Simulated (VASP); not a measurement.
NbTe:

```xyz
2
Lattice="3.6015 0.0000 0.0000 -1.8007 3.1190 0.0000 0.0000 0.0000 3.5929" Properties=species:S:1:pos:R:3 pbc="T T T"
Te    1.8007    1.0397    0.0000
Nb    0.0000    0.0000    1.7965
```

* Program: VASP 6.6.1
* Task: relaxation of cell and atoms
* Functional: revPBE
* Dispersion: D4
* Potentials or basis: VASP PAW PBE potentials, release 64 (Te, Nb_sv)
* Cutoff: 500 eV
* k mesh: 8 × 8 × 7
* Occupations: fermi-dirac, width 0.02 eV
* Spin: no spin polarisation
* Hubbard terms: Nb d U = 6.0 eV

At the start: pressure 13.1 GPa; volume 20.18 Å³/atom.

How do energy, volume and symmetry change on relaxing?

Over 10 steps the energy falls by 72.4 meV/atom and the volume is 21.82 Å³/atom (+8.1 %); space group P-6m2 (No. 187, to 0.1 Å) before and after.

The path:
| step | energy change (eV) | largest force (eV/Å) | pressure (GPa) | volume (Å³) |
| --- | --- | --- | --- | --- |
| 1 | 0.0000 | 0.0000 | 13.10 | 40.36 |
| 2 | 0.2095 | 0.0000 | -13.77 | 50.76 |
| 3 | -0.1407 | 0.0000 | -0.70 | 44.04 |
| 4 | -0.1410 | 0.0000 | -0.28 | 43.90 |
| 5 | -0.1410 | 0.0000 | -0.07 | 43.82 |
| 6 | -0.1438 | 0.0000 | 0.05 | 43.70 |
| 7 | -0.1448 | 0.0000 | 0.18 | 43.59 |
| 8 | -0.1448 | 0.0000 | 0.17 | 43.59 |
| 9 | -0.1447 | 0.0000 | -0.29 | 43.75 |
| 10 | -0.1448 | 0.0000 | 0.02 | 43.64 |

Final structure:
```
Te Nb
1.0
     3.65367    0.00000    0.00000
    -1.82684    3.16417    0.00000
     0.00000    0.00000    3.77518
Te Nb
1 1
Direct
  0.66667 0.33333 0.00000
  0.00000 0.00000 0.50000
```

Caveat: the PAW data sets were made with another functional, which shifts forces and pressure a little; an odd number of electrons without spin polarisation forces a metal; a magnetic or distorted state may lie lower; U without spin polarisation on a metal has little footing; the U is typed as a test and isn't derived for this compound.

The revPBE+D4+U cell relaxation behind this (2 atoms in its input) took 1.8 min of wall time on one MPI rank of Intel Xeon (Emerald Rapids). Launch command: `mpirun -np 1 vasp_std > vasp.out`. The host was shared, so the time is rough.
